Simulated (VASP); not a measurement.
# Mg (Fd-3m) in VASP: further runs

Aim: see how the results for Mg move with the level of theory and the settings. Levels: LDA, PBEsol. Tasks: electric field gradients.

All numbers are computed with VASP 6.6.1; they aren't measurements. Logs are shortened: lines on timing, memory, paths and dates and some standing lists are left out, and cuts for length are marked.

## Step 1: The cell of the first run

The structure is cubic, space group Fd-3m (No. 227). The conventional cell has a = 6.855 Å, b = 6.855 Å, c = 6.855 Å, α = 90.00°, β = 90.00°, γ = 90.00°. Mg (site symmetry -43m) has 4 Mg at 2.97 Å within 3.9 Å.

This isn't the form of Mg at room conditions, which is hcp.

## Step 2: Electric field gradients, LDA

Contents of INCAR:

```
SYSTEM = Mg
ALGO = Normal
EDIFF = 1E-8
ENCUT = 520
GGA = CA
ISIF = 2
ISMEAR = -1
LASPH = .TRUE.
LCHARG = .FALSE.
LEFG = .TRUE.
LREAL = .FALSE.
LWAVE = .FALSE.
NBANDS = 9
NELM = 80
PREC = Accurate
SIGMA = 0.08
```

Contents of KPOINTS:

```
k-points
0
G
  9 9 9
  0 0 0
```

Contents of POSCAR:

```
Mg
1.0
    0.0000000000      3.4275338026      3.4275338026
    3.4275338026      0.0000000000      3.4275338026
    3.4275338026      3.4275338026      0.0000000000
Mg
2
Direct
    0.0000000000      0.0000000000      0.0000000000
    0.2500000000      0.2500000000      0.2500000000
```

Potentials or basis: VASP PAW LDA potentials, release 64 (Mg).

On the command line:

```
cat potpaw_LDA.64/Mg/POTCAR > POTCAR
mpirun -np 1 vasp_std > vasp.out
```

OUTCAR:

```text
SYSTEM = Mg
   EDIFF = 1E-8
   ENCUT = 520
   GGA = CA
   ISIF = 2
   ISMEAR = -1
   LASPH = .TRUE.
   LREAL = .FALSE.
   NELM = 80
   PREC = Accurate

 ion  position               nearest neighbor table
   1  0.000  0.000  0.000-   2 2.97   2 2.97   2 2.97   2 2.97
   2  0.250  0.250  0.250-   1 2.97   1 2.97   1 2.97   1 2.97

  LATTYP: Found a face centered cubic cell.
 ALAT       =     6.8550676052

  Lattice vectors:

 A1 = (   0.0000000000,   3.4275338026,   3.4275338026)
 A2 = (   3.4275338026,   0.0000000000,   3.4275338026)
 A3 = (   3.4275338026,   3.4275338026,   0.0000000000)

Analysis of symmetry for initial positions (statically):
=====================================================================
 Subroutine PRICEL returns:
 Original cell was already a primitive cell.

 Routine SETGRP: Setting up the symmetry group for a
 face centered cubic supercell.

 Subroutine GETGRP returns: Found 48 space group operations
 (whereof 24 operations were pure point group operations)
 out of a pool of 48 trial point group operations.

The static configuration has the point symmetry T_d .
 The point group associated with its full space group is O_h .

Analysis of symmetry for dynamics (positions and initial velocities):
=====================================================================
 Subroutine PRICEL returns:
 Original cell was already a primitive cell.

 Routine SETGRP: Setting up the symmetry group for a
 face centered cubic supercell.

 Subroutine GETGRP returns: Found 48 space group operations
 (whereof 24 operations were pure point group operations)
 out of a pool of 48 trial point group operations.

The dynamic configuration has the point symmetry T_d .
 The point group associated with its full space group is O_h .

 Subroutine INISYM returns: Found 48 space group operations
 (whereof 24 operations are pure point group operations),
 and found     1 'primitive' translations

----------------------------------------------------------------------------------------

                                     Primitive cell

  volume of cell :      80.5333

  direct lattice vectors                    reciprocal lattice vectors
     0.000000000  3.427533803  3.427533803    -0.145877482  0.145877482  0.145877482
     3.427533803  0.000000000  3.427533803     0.145877482 -0.145877482  0.145877482
     3.427533803  3.427533803  0.000000000     0.145877482  0.145877482 -0.145877482

  length of vectors
     4.847264789  4.847264789  4.847264789     0.252667210  0.252667210  0.252667210

  position of ions in fractional coordinates (direct lattice)
     0.000000000  0.000000000  0.000000000
     0.250000000  0.250000000  0.250000000

  ion indices of the primitive-cell ions
   primitive index   ion index
                 1           1
                 2           2

----------------------------------------------------------------------------------------

 KPOINTS: k-points

Automatic generation of k-mesh.
 Grid dimensions read from file:
 generate k-points for:    9    9    9

 Generating k-lattice:

  Cartesian coordinates                     Fractional coordinates (reciprocal lattice)
    -0.016208609  0.016208609  0.016208609     0.111111111  0.000000000  0.000000000
     0.016208609 -0.016208609  0.016208609     0.000000000  0.111111111  0.000000000
     0.016208609  0.016208609 -0.016208609     0.000000000  0.000000000  0.111111111

  Length of vectors
     0.028074134  0.028074134  0.028074134

  Shift w.r.t. Gamma in fractional coordinates (k-lattice)
     0.000000000  0.000000000  0.000000000

 Subroutine IBZKPT returns following result:
 ===========================================

 Found     35 irreducible k-points:

 Following reciprocal coordinates:
            Coordinates               Weight
  0.000000  0.000000  0.000000      1.000000
  0.111111  0.000000  0.000000      8.000000
  0.222222  0.000000  0.000000      8.000000
  0.333333  0.000000  0.000000      8.000000
  0.444444  0.000000  0.000000      8.000000
  0.111111  0.111111  0.000000      6.000000
[... 16 lines left out ...]
 -0.333333  0.333333  0.000000     12.000000
  0.444444  0.444444  0.000000      6.000000
 [... further k-points ...]
   k-points           NKPTS =     35   k-points in BZ     NKDIM =     35   number of bands    NBANDS=      9
   number of dos      NEDOS =    301   number of ions     NIONS =      2
   total plane-waves  NPLWV =  46656
   dimension x,y,z NGX =    36 NGY =   36 NGZ =   36
   dimension x,y,z NGXF=    72 NGYF=   72 NGZF=   72
   ions per type =               2
   NGX,Y,Z   is equivalent  to a cutoff of  12.35, 12.35, 12.35 a.u.
   NGXF,Y,Z  is equivalent  to a cutoff of  24.69, 24.69, 24.69 a.u.
 SYSTEM =  Mg
   PREC   = accura    normal or accurate (medium, high low for compatibility)
   ISTART =      0    job   : 0-new  1-cont  2-samecut
   ICHARG =      2    charge: 1-file 2-atom 10-const
   ISPIN  =      1    spin polarized calculation?
   LNONCOLLINEAR =      F non collinear calculations
   LSORBIT =      F    spin-orbit coupling
   LASPH  =      T    aspherical Exc in radial PAW
   ENCUT  =  520.0 eV  38.22 Ry    6.18 a.u.   9.01  9.01  9.01*2*pi/ulx,y,z
   NELM   =     80;   NELMIN=  2; NELMDL= -5     # of ELM steps
   EDIFF  = 0.1E-07   stopping-criterion for ELM
   LREAL  =      F    real-space projection
   EDIFFG = 0.1E-06   stopping-criterion for IOM
   NSW    =      0    number of steps for IOM
   IBRION =     -1    ionic relax: 0-MD 1-quasi-New 2-CG
   NFREE  =      0    steps in history (QN), initial steepest desc. (CG)
   ISIF   =      2    stress and relaxation
   ISYM   =      2    0-nonsym 1-usesym 2-fastsym
   POTIM  = 0.5000    time-step for ionic-motion
   TEBEG  =    0.0;   TEEND  =   0.0 temperature during run
   PSTRESS=    0.0 pullay stress
   NELECT =       4.0000    total number of electrons
   NUPDOWN=      -1.0000    fix difference up-down
   EMIN   =  10.00;   EMAX   =-10.00  energy-range for DOS
   EFERMI =   0.00;   METHOD = LEGACY
   ISMEAR =    -1;   SIGMA  =   0.08  broadening in eV -4-tet -1-fermi 0-gaus
   EFERMI_NEDOS =   21; number of points for ismear=-14 and -15
   IALGO  =     38    algorithm
   IMIX   =      4    mixing-type and parameters
     AMIX     =   0.40;   BMIX     =  1.00
     AMIX_MAG =   1.60;   BMIX_MAG =  1.00
  volume/ion in A,a.u.               =      40.27       271.73
  Fermi-wavevector in a.u.,A,eV,Ry     =   0.601778  1.137196  4.927172  0.362137
  Thomas-Fermi vector in A             =   1.654139
   LORBIT       =      0    0 simple, 1 ext, 2 COOP (PROOUT), +10 PAW based schemes
   GGA     = CA    functional components
   LHFCALC =     F    Hartree Fock is set to
   AEXX    =    0.0000 exact exchange contribution
   IVDW    =     0    specifies the selected vdW correction
   LEPSILON=     F    determine dielectric tensor
   LRPA    =     F    only Hartree local field effects (RPA)
 non-spin polarized calculation
  energy-cutoff  :      520.00
  volume of cell :       80.53
 maximum number of plane-waves:      2185
   NGX = 17   NGY = 17   NGZ = 17

 number of electron       4.0000000 magnetization

 Free energy of the ion-electron system (eV)
  ---------------------------------------------------
  ext. energy  EPLUGINS =         0.00000000
  ---------------------------------------------------
  free energy    TOTEN  =        -1.95957368 eV

  energy without entropy =       -1.93469823  energy(sigma->0) =       -1.94713596

 E-fermi :  -0.0416     XC(G=0):  -6.8255

 val. band max:       -0.1086639024   @ k =  -0.2222   0.3333   0.1111
 cond. band min:       0.1212879226   @ k =  -0.4444   0.3333   0.1111
 fundamental gap:      0.2299518251
 Fermi energy:        -0.0415905207

 k-point     1 :       0.0000    0.0000    0.0000
  band No.  band energies     occupation
      1      -4.9808      2.00000
      2       3.1353      0.00000
      3       3.1353      0.00000
      4       3.1353      0.00000
      5       4.2139      0.00000
      6       4.2139      0.00000
      7       4.2139      0.00000
      8       5.5527      0.00000
      9       6.6775      0.00000
[... 265 lines left out ...]
 k-point    24 :       0.4444    0.4444    0.0000
  band No.  band energies     occupation
      1      -2.6819      2.00000
      2      -1.4724      2.00000
      3       0.9775      0.00001
      4       0.9775      0.00001
      5       2.3828      0.00000
      6       2.5445      0.00000
      7       8.9417      0.00000
      8       8.9417      0.00000
      9       9.5915      0.00000

 [... further k-points ...]

------------------------ aborting loop because EDIFF is reached ----------------------------------------

  FORCE on cell =-STRESS in cart. coord.  units (eV):
  Direction    XX          YY          ZZ          XY          YZ          ZX
  --------------------------------------------------------------------------------------
  -------------------------------------------------------------------------------------
  Total       -0.4425359     -0.4425359     -0.4425359      0.0000000      0.0000000      0.0000000
  in kB       -8.8040776     -8.8040776     -8.8040776      0.0000000      0.0000000      0.0000000
  external PRESSURE =      -8.8040776 kB  Pullay stress =       0.0000000 kB

 VOLUME and BASIS-vectors are now :
 -----------------------------------------------------------------------------
  energy-cutoff  :      520.00
  volume of cell :       80.53
      direct lattice vectors                 reciprocal lattice vectors
     0.000000000  3.427533803  3.427533803    -0.145877482  0.145877482  0.145877482
     3.427533803  0.000000000  3.427533803     0.145877482 -0.145877482  0.145877482
     3.427533803  3.427533803  0.000000000     0.145877482  0.145877482 -0.145877482

 POSITION                                       TOTAL-FORCE (eV/Angst)
 -----------------------------------------------------------------------------------
      0.00000      0.00000      0.00000        -0.000000     -0.000000      0.000000
      1.71377      1.71377      1.71377         0.000000      0.000000     -0.000000
 -----------------------------------------------------------------------------------
    total drift:                                0.000000      0.000000     -0.000000

  FREE ENERGIE OF THE ION-ELECTRON SYSTEM (eV)
  ---------------------------------------------------
  free  energy   TOTEN  =        -1.9595736805 eV

  energy  without entropy=       -1.9346982319  energy(sigma->0) =       -1.94713596

 Electric field gradients (V/A^2)
---------------------------------------------------------------------
 ion       V_xx      V_yy      V_zz      V_xy      V_xz      V_yz
---------------------------------------------------------------------
   1       0.000    -0.000    -0.000    -0.000    -0.000    -0.000
   2       0.000    -0.000    -0.000    -0.000    -0.000    -0.000
---------------------------------------------------------------------

 Electric field gradients after diagonalization (V/A^2)
 (convention: |V_zz| > |V_xx| > |V_yy|)
----------------------------------------------------------------------
 ion       V_xx      V_yy      V_zz     asymmetry (V_yy - V_xx)/ V_zz
----------------------------------------------------------------------
   1       0.000     0.000    -0.000       0.000
   2       0.000     0.000    -0.000       0.000
----------------------------------------------------------------------

           NMR quadrupolar parameters

 Cq : quadrupolar parameter    Cq=e*Q*V_zz/h
 eta: asymmetry parameters     (V_yy - V_xx)/ V_zz
 Q  : nuclear electric quadrupole moment in mb (millibarn)
----------------------------------------------------------------------
 ion       Cq(MHz)       eta       Q (mb)
----------------------------------------------------------------------
   1      -0.000       0.000       1.000
   2      -0.000       0.000       1.000
----------------------------------------------------------------------
```

Wall time 18 s (1 thread of AMD EPYC 7R13 (Zen 3), shared host); peak memory 0.14 GiB.

Results:

* Free energy: -1.9596 eV
* Pressure: -0.9 GPa
* Band gap on the k mesh: zero (bands 2 and 3 overlap by 3.61 eV)
* Largest electric field gradient by atom: zero within the noise of the run

Levels at points of the mesh, in eV from the Fermi level:
```csv
k point,band 1,band 2,band 3,band 4,band 5,band 6
"(0.00, 0.00, 0.00)",-4.94,3.18,3.18,3.18,4.26,4.26
```

## Step 3: Electric field gradients, PBEsol

Contents of INCAR:

```
PREC = Accurate ; ENCUT = 520
EDIFF = 1E-8 ; ISMEAR = -1
SIGMA = 0.08 ; LREAL = F
LASPH = T ; NELM = 100
ALGO = Normal ; ISIF = 2
LWAVE = F ; LCHARG = F
GGA = PS ; LEFG = T
NBANDS = 9
```

Contents of KPOINTS:

```
Automatic mesh
0
Gamma
  9 9 9
```

POSCAR is that of step 2.

Potentials or basis: VASP PAW PBE potentials, release 64 (Mg).

On the command line:

```
cat potpaw_PBE.64/Mg/POTCAR > POTCAR
mpirun -np 1 vasp_std > vasp.out
```

OUTCAR:

```text
PREC = Accurate
   ENCUT = 520
   EDIFF = 1E-8
   ISMEAR = -1
   LREAL = F
   LASPH = T
   NELM = 100
   ISIF = 2
   GGA = PS

 ion  position               nearest neighbor table
   1  0.000  0.000  0.000-   2 2.97   2 2.97   2 2.97   2 2.97
   2  0.250  0.250  0.250-   1 2.97   1 2.97   1 2.97   1 2.97

  LATTYP: Found a face centered cubic cell.
 ALAT       =     6.8550676052

  Lattice vectors:

 A1 = (   0.0000000000,   3.4275338026,   3.4275338026)
 A2 = (   3.4275338026,   0.0000000000,   3.4275338026)
 A3 = (   3.4275338026,   3.4275338026,   0.0000000000)

[... 500 lines left out ...]
  free  energy   TOTEN  =        -1.7974080710 eV

  energy  without entropy=       -1.7729345820  energy(sigma->0) =       -1.78517133

 Electric field gradients (V/A^2)
---------------------------------------------------------------------
 ion       V_xx      V_yy      V_zz      V_xy      V_xz      V_yz
---------------------------------------------------------------------
   1      -0.000     0.000    -0.000     0.000     0.000     0.000
   2      -0.000     0.000    -0.000     0.000     0.000     0.000
---------------------------------------------------------------------

 Electric field gradients after diagonalization (V/A^2)
 (convention: |V_zz| > |V_xx| > |V_yy|)
----------------------------------------------------------------------
 ion       V_xx      V_yy      V_zz     asymmetry (V_yy - V_xx)/ V_zz
----------------------------------------------------------------------
   1      -0.000    -0.000     0.000       0.000
   2      -0.000    -0.000     0.000       0.000
----------------------------------------------------------------------

           NMR quadrupolar parameters

 Cq : quadrupolar parameter    Cq=e*Q*V_zz/h
 eta: asymmetry parameters     (V_yy - V_xx)/ V_zz
 Q  : nuclear electric quadrupole moment in mb (millibarn)
----------------------------------------------------------------------
 ion       Cq(MHz)       eta       Q (mb)
----------------------------------------------------------------------
   1       0.000       0.000       1.000
   2       0.000       0.000       1.000
----------------------------------------------------------------------
```

OSZICAR:

```text
N       E                     dE             d eps       ncg     rms          rms(c)
DAV:   1     0.566019842082E+00    0.56602E+00   -0.11874E+03   630   0.289E+02
DAV:   2    -0.176577175429E+01   -0.23318E+01   -0.22576E+01   868   0.238E+01
DAV:   3    -0.180460256489E+01   -0.38831E-01   -0.38657E-01   797   0.270E+00
DAV:   4    -0.180475027584E+01   -0.14771E-03   -0.14770E-03   827   0.169E-01
DAV:   5    -0.180475118843E+01   -0.91259E-06   -0.91263E-06   793   0.120E-02    0.615E-01
DAV:   6    -0.180068085799E+01    0.40703E-02   -0.33228E-03   740   0.189E-01    0.395E-01
DAV:   7    -0.179732771711E+01    0.33531E-02   -0.12101E-02   723   0.358E-01    0.315E-02
DAV:   8    -0.179740545031E+01   -0.77733E-04   -0.29792E-04   754   0.793E-02    0.569E-03
DAV:   9    -0.179740872925E+01   -0.32789E-05   -0.28161E-06   833   0.738E-03    0.159E-03
DAV:  10    -0.179740798437E+01    0.74487E-06   -0.82218E-08   784   0.127E-03    0.425E-04
DAV:  11    -0.179740801049E+01   -0.26115E-07   -0.24098E-08   760   0.644E-04    0.116E-04
DAV:  12    -0.179740807136E+01   -0.60876E-07   -0.36021E-10   418   0.794E-05    0.899E-06
DAV:  13    -0.179740807103E+01    0.33747E-09   -0.17958E-11   368   0.243E-05
   1 F= -.17974081E+01 E0= -.17851713E+01  d E =-.244735E-01
```

Run time: 20 s. Hardware: 1 thread of AMD EPYC 7R13 (Zen 3), shared host; peak memory 0.17 GiB.

Results:

```
Free energy                             : -1.7974 eV
Pressure                                : -0.4 GPa
Band gap on the k mesh                  : zero (bands 2 and 3 overlap by 3.68 eV)
Largest electric field gradient by atom : zero within the noise of the run
```

Caveat: the PAW data sets were made with another functional, which shifts forces and pressure a little.
